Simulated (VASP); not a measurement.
# Ag (P-3m1) in VASP: a series of runs

Runs on Ag. Level: PBE. Tasks: relaxation of shape and atoms at fixed volume, relaxation of cell and atoms.

Everything below comes from runs of VASP 6.6.1. Logs are shortened: lines on timing, memory, paths and dates and some standing lists are left out, and cuts for length are marked.

## 1. The cell of the first run

The structure is trigonal, space group P-3m1 (No. 164). Conventional cell: a = 2.917 Å, b = 2.917 Å, c = 11.753 Å, α = 90.00°, β = 90.00°, γ = 120.00°. Ag (site symmetry 3m) has 12 Ag at 2.89 to 2.92 Å within 3.8 Å. Within 3.8 Å of Ag (site symmetry -3m) lie 12 Ag at 2.89 to 2.92 Å. Ag (site symmetry 3m) has 12 Ag at 2.89 to 2.92 Å within 3.8 Å.

## 2. Relaxation of shape and atoms at fixed volume, PBE (17.32 Å³/atom)

INCAR

```
  PREC = Accurate
  ENCUT = 500
  EDIFF = 1E-7
  ISMEAR = 0
  SIGMA = 0.1
  LREAL = F
  LASPH = T
  NELM = 120
  ALGO = Normal
  ISIF = 4
  LWAVE = F
  LCHARG = F
  GGA = PE
  IBRION = 2
  NSW = 50
  EDIFFG = -0.01
  GGA_COMPAT = F
  NELMIN = 4
```

KPOINTS

```
regular mesh
0
Gamma
  12 12 4
```

POSCAR

```
Ag
1.0
    2.9168377026      0.0000000000      0.0000000000
   -1.4584188513      2.5260555491      0.0000000000
    0.0000000000      0.0000000000     11.7529459062
Ag
5
Direct
    0.6666666667      0.3333333333      0.8003994741
    0.0000000000      0.0000000000      0.0000000000
    0.3333333333      0.6666666667      0.1996005259
    0.6666666667      0.3333333333      0.3997431236
    0.3333333333      0.6666666667      0.6002568764
```

Potentials or basis: VASP PAW PBE potentials, release 64 (Ag).

Run with:

```
> cat potpaw_PBE.64/Ag/POTCAR > POTCAR
> mpirun -np 1 vasp_std > vasp.out
```

OUTCAR:

```text
PREC = Accurate
   ENCUT = 500
   EDIFF = 1E-7
   ISMEAR = 0
   LREAL = F
   LASPH = T
   NELM = 120
   ISIF = 4
   GGA = PE
   IBRION = 2
   NSW = 50
   EDIFFG = -0.01
   NELMIN = 4

 ion  position               nearest neighbor table
   1  0.667  0.333  0.800-   2 2.89   2 2.89   2 2.89   5 2.89   5 2.89   5 2.89
   2  0.000  0.000  0.000-   1 2.89   3 2.89   3 2.89   1 2.89   1 2.89   3 2.89
   3  0.333  0.667  0.200-   2 2.89   2 2.89   2 2.89   4 2.89   4 2.89   4 2.89
   4  0.667  0.333  0.400-   3 2.89   3 2.89   3 2.89   5 2.90   5 2.90   5 2.90
   5  0.333  0.667  0.600-   1 2.89   1 2.89   1 2.89   4 2.90   4 2.90   4 2.90

  LATTYP: Found a hexagonal cell.
 ALAT       =     2.9168377026
 C/A-ratio  =     4.0293451692

  Lattice vectors:

 A1 = (   2.9168377026,   0.0000000000,   0.0000000000)
 A2 = (  -1.4584188513,   2.5260555491,   0.0000000000)
 A3 = (   0.0000000000,   0.0000000000,  11.7529459062)

Analysis of symmetry for initial positions (statically):
=====================================================================
 Subroutine PRICEL returns:
 Original cell was already a primitive cell.

 Routine SETGRP: Setting up the symmetry group for a
 hexagonal supercell.

 Subroutine GETGRP returns: Found 12 space group operations
 (whereof 12 operations were pure point group operations)
 out of a pool of 24 trial point group operations.

The static configuration has the point symmetry D_3d.

Analysis of symmetry for dynamics (positions and initial velocities):
=====================================================================
 Subroutine PRICEL returns:
 Original cell was already a primitive cell.

 Routine SETGRP: Setting up the symmetry group for a
 hexagonal supercell.

 Subroutine GETGRP returns: Found 12 space group operations
 (whereof 12 operations were pure point group operations)
 out of a pool of 24 trial point group operations.

The dynamic configuration has the point symmetry D_3d.

 Subroutine INISYM returns: Found 12 space group operations
 (whereof 12 operations are pure point group operations),
 and found     1 'primitive' translations

----------------------------------------------------------------------------------------

                                     Primitive cell

  volume of cell :      86.5968

  direct lattice vectors                    reciprocal lattice vectors
     2.916837703  0.000000000  0.000000000     0.342837039  0.197937057  0.000000000
    -1.458418851  2.526055549  0.000000000     0.000000000  0.395874113  0.000000000
     0.000000000  0.000000000 11.752945906     0.000000000  0.000000000  0.085085051

  length of vectors
     2.916837703  2.916837703 11.752945906     0.395874113  0.395874113  0.085085051

  position of ions in fractional coordinates (direct lattice)
     0.666666667  0.333333333  0.800399474
     0.000000000  0.000000000  0.000000000
     0.333333333  0.666666667  0.199600526
     0.666666667  0.333333333  0.399743124
     0.333333333  0.666666667  0.600256876

  ion indices of the primitive-cell ions
   primitive index   ion index
                 1           1
                 2           2
                 3           3
                 4           4
                 5           5

----------------------------------------------------------------------------------------

 KPOINTS: regular mesh

Automatic generation of k-mesh.
 Grid dimensions read from file:
 generate k-points for:   12   12    4

 Generating k-lattice:

  Cartesian coordinates                     Fractional coordinates (reciprocal lattice)
     0.028569753  0.016494755  0.000000000     0.083333333 -0.000000000  0.000000000
     0.000000000  0.032989509  0.000000000     0.000000000  0.083333333  0.000000000
     0.000000000  0.000000000  0.021271263     0.000000000  0.000000000  0.250000000

  Length of vectors
     0.032989509  0.032989509  0.021271263

  Shift w.r.t. Gamma in fractional coordinates (k-lattice)
     0.000000000  0.000000000  0.000000000

 Subroutine IBZKPT returns following result:
 ===========================================

 Found     69 irreducible k-points:

 Following reciprocal coordinates:
            Coordinates               Weight
  0.000000  0.000000  0.000000      1.000000
  0.083333 -0.000000  0.000000      6.000000
  0.166667 -0.000000  0.000000      6.000000
  0.250000 -0.000000  0.000000      6.000000
  0.333333 -0.000000  0.000000      6.000000
  0.416667 -0.000000  0.000000      6.000000
[... 16 lines left out ...]
  0.166667 -0.000000  0.250000      6.000000
  0.000000  0.166667  0.250000      6.000000
 [... further k-points ...]
   k-points           NKPTS =     69   k-points in BZ     NKDIM =     69   number of bands    NBANDS=     33
   number of dos      NEDOS =    301   number of ions     NIONS =      5
   total plane-waves  NPLWV =  51840
   dimension x,y,z NGX =    24 NGY =   24 NGZ =   90
   dimension x,y,z NGXF=    48 NGYF=   48 NGZF=  180
   ions per type =               5
   NGX,Y,Z   is equivalent  to a cutoff of  13.68, 13.68, 12.73 a.u.
   NGXF,Y,Z  is equivalent  to a cutoff of  27.36, 27.36, 25.46 a.u.
 SYSTEM =  unknown system
   PREC   = accura    normal or accurate (medium, high low for compatibility)
   ISTART =      0    job   : 0-new  1-cont  2-samecut
   ICHARG =      2    charge: 1-file 2-atom 10-const
   ISPIN  =      1    spin polarized calculation?
   LNONCOLLINEAR =      F non collinear calculations
   LSORBIT =      F    spin-orbit coupling
   LASPH  =      T    aspherical Exc in radial PAW
   ENCUT  =  500.0 eV  36.75 Ry    6.06 a.u.   5.32  5.32 21.43*2*pi/ulx,y,z
   NELM   =    120;   NELMIN=  4; NELMDL= -5     # of ELM steps
   EDIFF  = 0.1E-06   stopping-criterion for ELM
   LREAL  =      F    real-space projection
   EDIFFG = -.1E-01   stopping-criterion for IOM
   NSW    =     50    number of steps for IOM
   IBRION =      2    ionic relax: 0-MD 1-quasi-New 2-CG
   NFREE  =      1    steps in history (QN), initial steepest desc. (CG)
   ISIF   =      4    stress and relaxation
   ISYM   =      2    0-nonsym 1-usesym 2-fastsym
   POTIM  = 0.5000    time-step for ionic-motion
   TEBEG  =    0.0;   TEEND  =   0.0 temperature during run
   PSTRESS=    0.0 pullay stress
   NELECT =      55.0000    total number of electrons
   NUPDOWN=      -1.0000    fix difference up-down
   EMIN   =  10.00;   EMAX   =-10.00  energy-range for DOS
   EFERMI =   0.00;   METHOD = LEGACY
   ISMEAR =     0;   SIGMA  =   0.10  broadening in eV -4-tet -1-fermi 0-gaus
   EFERMI_NEDOS =   21; number of points for ismear=-14 and -15
   IALGO  =     38    algorithm
   IMIX   =      4    mixing-type and parameters
     AMIX     =   0.40;   BMIX     =  1.00
     AMIX_MAG =   1.60;   BMIX_MAG =  1.00
  volume/ion in A,a.u.               =      17.32       116.88
  Fermi-wavevector in a.u.,A,eV,Ry     =   1.407219  2.659259 26.943154  1.980266
  Thomas-Fermi vector in A             =   2.529501
   LORBIT       =      0    0 simple, 1 ext, 2 COOP (PROOUT), +10 PAW based schemes
   GGA     = PE    functional components
   LHFCALC =     F    Hartree Fock is set to
   AEXX    =    0.0000 exact exchange contribution
   IVDW    =     0    specifies the selected vdW correction
   LEPSILON=     F    determine dielectric tensor
   LRPA    =     F    only Hartree local field effects (RPA)
 conjugate gradient relaxation of ions
 non-spin polarized calculation
 Gauss-broadening in eV      SIGMA  =   0.10
  energy-cutoff  :      500.00
  volume of cell :       86.60
 maximum number of plane-waves:      2226
 NGX is ok and might be reduce to    24

--------------------------------------- Ionic step        1  -------------------------------------------

 number of electron      55.0000025 magnetization

 Free energy of the ion-electron system (eV)
  ---------------------------------------------------
  ext. energy  EPLUGINS =         0.00000000
  ---------------------------------------------------
  free energy    TOTEN  =       -13.56078747 eV

  energy without entropy =      -13.55657181  energy(sigma->0) =      -13.55867964

------------------------ aborting loop because EDIFF is reached ----------------------------------------

  FORCE on cell =-STRESS in cart. coord.  units (eV):
  Direction    XX          YY          ZZ          XY          YZ          ZX
  --------------------------------------------------------------------------------------
  -------------------------------------------------------------------------------------
  Total        1.5557646      1.5557646      1.6309782      0.0000000      0.0000000      0.0000000
  in kB       28.7840935     28.7840935     30.1756635      0.0000000      0.0000000      0.0000000
  external PRESSURE =      29.2479502 kB  Pullay stress =       0.0000000 kB

 VOLUME and BASIS-vectors are now :
 -----------------------------------------------------------------------------
  energy-cutoff  :      500.00
  volume of cell :       86.60
      direct lattice vectors                 reciprocal lattice vectors
     2.916837703  0.000000000  0.000000000     0.342837039  0.197937057  0.000000000
    -1.458418851  2.526055549  0.000000000     0.000000000  0.395874113  0.000000000
     0.000000000  0.000000000 11.752945906     0.000000000  0.000000000  0.085085051

 POSITION                                       TOTAL-FORCE (eV/Angst)
 -----------------------------------------------------------------------------------
      1.45842      0.84202      9.40705         0.000000      0.000000      0.000409
      0.00000      0.00000      0.00000         0.000000      0.000000      0.000000
     -0.00000      1.68404      2.34589        -0.000000      0.000000     -0.000409
      1.45842      0.84202      4.69816        -0.000000      0.000000     -0.000803
     -0.00000      1.68404      7.05479        -0.000000     -0.000000      0.000803
 -----------------------------------------------------------------------------------
    total drift:                                0.000000     -0.000000      0.000000

  FREE ENERGIE OF THE ION-ELECTRON SYSTEM (eV)
  ---------------------------------------------------
  free  energy   TOTEN  =       -13.5607874704 eV

  energy  without entropy=      -13.5565718067  energy(sigma->0) =      -13.55867964

--------------------------------------- Ionic step        2  -------------------------------------------

 number of electron      55.0000025 magnetization

 Free energy of the ion-electron system (eV)
  ---------------------------------------------------
  ext. energy  EPLUGINS =         0.00000000
  ---------------------------------------------------
  free energy    TOTEN  =       -13.56081934 eV

  energy without entropy =      -13.55658798  energy(sigma->0) =      -13.55870366

 E-fermi :   8.1816     XC(G=0): -12.1162

 val. band max:        8.1455866840   @ k =  -0.1667   0.5000   0.2500
 cond. band min:       8.2121934106   @ k =   0.0000   0.4167   0.2500
 fundamental gap:      0.0666067266
 Fermi energy:         8.1815542140

 k-point     1 :       0.0000    0.0000    0.0000
  band No.  band energies     occupation
      1       0.5607      2.00000
      2       1.6398      2.00000
      3       1.6423      2.00000
      4       1.9816      2.00000
      5       1.9914      2.00000
      6       3.4383      2.00000
[... 25 lines left out ...]
     32      13.9909      0.00000
     33      21.4064      0.00000

 k-point     2 :       0.0833   -0.0000    0.0000
  band No.  band energies     occupation
      1       0.7482      2.00000
      2       1.8051      2.00000
      3       1.8090      2.00000
      4       2.0987      2.00000
      5       2.1064      2.00000
      6       3.2540      2.00000
[... 25 lines left out ...]
     32      14.1028      0.00000
     33      21.5490      0.00000
[... 754 lines left out ...]
     32      16.2382      0.00000
     33      20.0059      0.00000

 k-point    24 :       0.0000    0.1667    0.2500
  band No.  band energies     occupation
      1       1.3294      2.00000
      2       1.8449      2.00000
      3       2.3333      2.00000
      4       2.3992      2.00000
      5       2.5289      2.00000
      6       3.0607      2.00000
[... 25 lines left out ...]
     32      16.1804      0.00000
     33      20.0273      0.00000

 [... further k-points ...]
[... 5 lines left out ...]
  --------------------------------------------------------------------------------------
  -------------------------------------------------------------------------------------
  Total        1.5761083      1.5761083      1.5932614      0.0000000      0.0000000      0.0000000
  in kB       29.1604849     29.1604849     29.4778447      0.0000000      0.0000000      0.0000000
  external PRESSURE =      29.2662715 kB  Pullay stress =       0.0000000 kB

 VOLUME and BASIS-vectors are now :
 -----------------------------------------------------------------------------
  energy-cutoff  :      500.00
  volume of cell :       86.60
      direct lattice vectors                 reciprocal lattice vectors
     2.916132289  0.000000000  0.000000000     0.342919971  0.197984938  0.000000000
    -1.458066145  2.525444643 -0.000000000    -0.000000000  0.395969875  0.000000000
     0.000000000  0.000000000 11.758632675    -0.000000000  0.000000000  0.085043902

 POSITION                                       TOTAL-FORCE (eV/Angst)
 -----------------------------------------------------------------------------------
      1.45807      0.84181      9.41162        -0.000000      0.000000      0.000443
      0.00000      0.00000      0.00000         0.000000      0.000000      0.000000
     -0.00000      1.68363      2.34701         0.000000      0.000000     -0.000443
      1.45807      0.84181      4.70039         0.000000     -0.000000     -0.000550
     -0.00000      1.68363      7.05824        -0.000000      0.000000      0.000550
 -----------------------------------------------------------------------------------
    total drift:                                0.000000     -0.000000     -0.000000

  FREE ENERGIE OF THE ION-ELECTRON SYSTEM (eV)
  ---------------------------------------------------
  free  energy   TOTEN  =       -13.5608193387 eV

  energy  without entropy=      -13.5565879826  energy(sigma->0) =      -13.55870366

 reached required accuracy - stopping structural energy minimisation
```

Run time: 7.3 min. Hardware: 1 thread of Oxide Virtual Turin-like, shared host; peak memory 0.26 GiB.

Results:

| Property | Result |
| --- | --- |
| Free energy | -13.5608 eV |
| Energy gained by relaxing | 0.0 meV/atom |
| Ionic steps | 2 |
| Pressure after relaxing | 2.9 GPa |
| Band gap on the k mesh | zero (an odd number of electrons rules out a gap without spin polarisation) |

Final structure:
```xyz
5
Lattice="2.9161 0.0000 0.0000 -1.4581 2.5254 0.0000 0.0000 0.0000 11.7586" Properties=species:S:1:pos:R:3 pbc="T T T"
Ag    1.4581    0.8418    9.4116
Ag    0.0000    0.0000    0.0000
Ag    0.0000    1.6836    2.3470
Ag    1.4581    0.8418    4.7004
Ag    0.0000    1.6836    7.0582
```

(Continued in part 2 of 2.)

The gap in the log of VASP goes by the Fermi energy; the results here count the filled bands.